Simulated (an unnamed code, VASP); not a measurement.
## VH2: VASP beside the unnamed code

```
V H
1.0
     0.00000    1.74966    1.74966
     1.74966    0.00000    1.74966
     1.74966    1.74966    0.00000
V H
1 2
Direct
  0.00000 0.00000 0.00000
  0.25000 0.25000 0.25000
  0.75000 0.75000 0.75000
```

Alike in both runs: task relaxation of the atoms; functional LDA; k mesh 15 × 15 × 15; occupations fermi-dirac, width 0.05 eV; collinear spin.

```csv
,VASP,unnamed code
version,VASP 6.6.1,unnamed code
potentials or method,"VASP PAW LDA potentials, release 64 (V_sv, H)","PAW with the unnamed code's default frozen-core files, scalar-relativistic"
plane-wave cutoff (eV),520,420
valence electrons in the cell,15,15
```

|  | VASP | unnamed code | unnamed code less VASP |
| --- | --- | --- | --- |
| net moment per atom (μB) | 0.00 | 0.00 | 0.000 |

LDA's correlation is that of Perdew and Zunger in VASP and of Perdew and Wang (1992) in the unnamed code. The unnamed code's warnings: seeded moment not kept, stress scf threshold loose.

Noted on VASP's run: the relaxation stopped at its first step, so nothing moved.

How long it took:

- unnamed code: 3.7 s of wall time on 1 thread of an Arm Neoverse V1, started by `dft run input.yaml --threads 1 --pin off --max-ram 3072MiB --backend cpu --events-out ev --progress --plain --runs-dir out`.

Each time is that of a single run on a shared host, so it is rough. The unnamed code's time covers its whole relaxation. The unnamed code was a development build.
